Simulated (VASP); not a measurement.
Write the native input for VASP 6.6.1 that does the following.

```yaml
Task: single point
Functional: PBE
Potentials_or_basis: VASP PAW PBE potentials, release 64 (Gd, O)
Cutoff: 800 eV
k_mesh: 9 × 9 × 9
Occupations: fermi-dirac, width 0.05 eV
Spin: no spin polarisation
Dipole_correction: no
Second_try: not_converged
Further_INCAR_settings: ALGO = All; EDIFF = 1e-06; NBANDS = 19
```

The structure of GdO lies in POSCAR:

```
GdO
1.0
    0.0000000000      2.7000000000      2.7000000000
    2.7000000000      0.0000000000      2.7000000000
    2.7000000000      2.7000000000      0.0000000000
Gd O
1 1
Direct
    0.0000000000      0.0000000000      0.0000000000
    0.7500000000      0.7500000000      0.7500000000
```

One way to write it, as run:

INCAR

```
SYSTEM = GdO
ALGO     = All            ! electronic algorithm
EDIFF    = 1E-6           ! SCF threshold, eV
ENCUT    = 800            ! plane-wave cutoff, eV
GGA      = PE             ! functional
GGA_COMPAT= .FALSE.      
ISEARCH  = 1            
ISIF     = 2              ! what is computed and relaxed
ISMEAR   = -1             ! smearing method
KPAR     = 4            
LASPH    = .TRUE.         ! aspherical terms in the spheres
LCHARG   = .FALSE.        ! write CHGCAR
LMAXMIX  = 6              ! l up to which the mixer works
LREAL    = .FALSE.        ! projectors in reciprocal space
LWAVE    = .FALSE.        ! write WAVECAR
NBANDS   = 19             ! bands
NELM     = 300            ! most SCF steps
PREC     = Accurate       ! precision mode
SIGMA    = 0.05           ! smearing width, eV
```

KPOINTS

```
k-points
0
G
  9 9 9
  0 0 0
```

Potentials or basis: VASP PAW PBE potentials, release 64 (Gd, O).

Launch:

```bash
$ cat potpaw_PBE.64/Gd/POTCAR potpaw_PBE.64/O/POTCAR > POTCAR
$ mpirun -np 4 vasp_std > vasp.out
```

It gave:

* Pressure: -4.4 GPa
* Band gap on the k mesh: zero (bands 12 and 13 overlap by 0.04 eV)

Caveat: the cell stands under tension; spin-orbit coupling is left out, which moves the levels of the heavy elements; the run has no spin polarisation; semilocal functionals describe open f shells poorly, which spoils levels, moments and volumes.

Wall time 110 s on 4 MPI ranks on Intel(R) Xeon(R) Platinum 8259CL CPU @ 2.50GHz (Skylake/Cascade Lake) (shared host), peak memory 0.28 GiB a rank.
